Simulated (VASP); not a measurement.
Write the native input for VASP 6.6.1 that does the following.

| Item | Value |
| --- | --- |
| Task | electric field gradients |
| Functional | r2SCAN |
| Potentials or basis | VASP PAW PBE potentials, release 64 (Be) |
| Cutoff | 580 eV |
| k mesh | 16 × 16 × 9 |
| Occupations | fermi-dirac, width 0.05 eV |
| Spin | no spin polarisation |
| Dipole correction | no |
| Further INCAR settings | ALGO = Normal; EDIFF = 1e-08; NBANDS = 9 |

Be:

```
CELL_PARAMETERS angstrom
2.29950 0.00000 0.00000
-1.14975 1.99143 0.00000
0.00000 0.00000 3.60090
ATOMIC_POSITIONS crystal
Be 0.33333 0.66667 0.25000
Be 0.66667 0.33333 0.75000
```

The input as run:

POSCAR

```
Be
1.0
    2.2995019849      0.0000000000      0.0000000000
   -1.1497509925      1.9914271350      0.0000000000
    0.0000000000      0.0000000000      3.6009000000
Be
2
Direct
    0.3333333333      0.6666666667      0.2500000000
    0.6666666667      0.3333333333      0.7500000000
```

INCAR.step1

```
SYSTEM = Be
ALGO     = Normal         ! electronic algorithm
EDIFF    = 1E-5           ! SCF threshold, eV
ENCUT    = 580            ! plane-wave cutoff, eV
GGA      = PE             ! functional
GGA_COMPAT= .FALSE.      
ISMEAR   = -1             ! smearing method
LASPH    = .TRUE.         ! aspherical terms in the spheres
LCHARG   = .FALSE.        ! write CHGCAR
LREAL    = .FALSE.        ! projectors in reciprocal space
LWAVE    = .TRUE.         ! write WAVECAR
NBANDS   = 9              ! bands
NELM     = 120            ! most SCF steps
PREC     = Accurate       ! precision mode
SIGMA    = 0.05           ! smearing width, eV
```

INCAR.step2

```
SYSTEM = Be
ALGO     = Normal         ! electronic algorithm
EDIFF    = 1E-8           ! SCF threshold, eV
ENCUT    = 580            ! plane-wave cutoff, eV
GGA_COMPAT= .FALSE.      
ISIF     = 2              ! what is computed and relaxed
ISMEAR   = -1             ! smearing method
ISTART   = 1            
LASPH    = .TRUE.         ! aspherical terms in the spheres
LCHARG   = .FALSE.        ! write CHGCAR
LEFG     = .TRUE.       
LMIXTAU  = .TRUE.       
LREAL    = .FALSE.        ! projectors in reciprocal space
LWAVE    = .FALSE.        ! write WAVECAR
METAGGA  = R2SCAN         ! meta-GGA
NBANDS   = 9              ! bands
NELM     = 120            ! most SCF steps
PREC     = Accurate       ! precision mode
SIGMA    = 0.05           ! smearing width, eV
```

KPOINTS

```
k-points
0
G
  16 16 9
  0 0 0
```

Potentials or basis: VASP PAW PBE potentials, release 64 (Be).

Run with:

```bash
$ cat potpaw_PBE.64/Be/POTCAR > POTCAR
$ cp INCAR.step1 INCAR
$ mpirun -np 1 vasp_std > vasp.out
$ cp INCAR.step2 INCAR
$ mpirun -np 1 vasp_std > vasp.out
```

Results of the run:

* Pressure: -4.6 GPa
* Band gap on the k mesh: zero (bands 2 and 3 overlap by 1.72 eV)
* Largest electric field gradient by atom: Be -0.6 V/Å²

Caveat: the cell stands under tension; without QUAD_EFG the Cq values of the log hold for a quadrupole moment of 1 mb, not for the nuclei; the PAW data sets were made with another functional, which shifts forces and pressure a little.

It took 110 s on 1 thread of Intel(R) Xeon(R) Processor (Emerald Rapids) (shared host), peak memory 0.14 GiB.
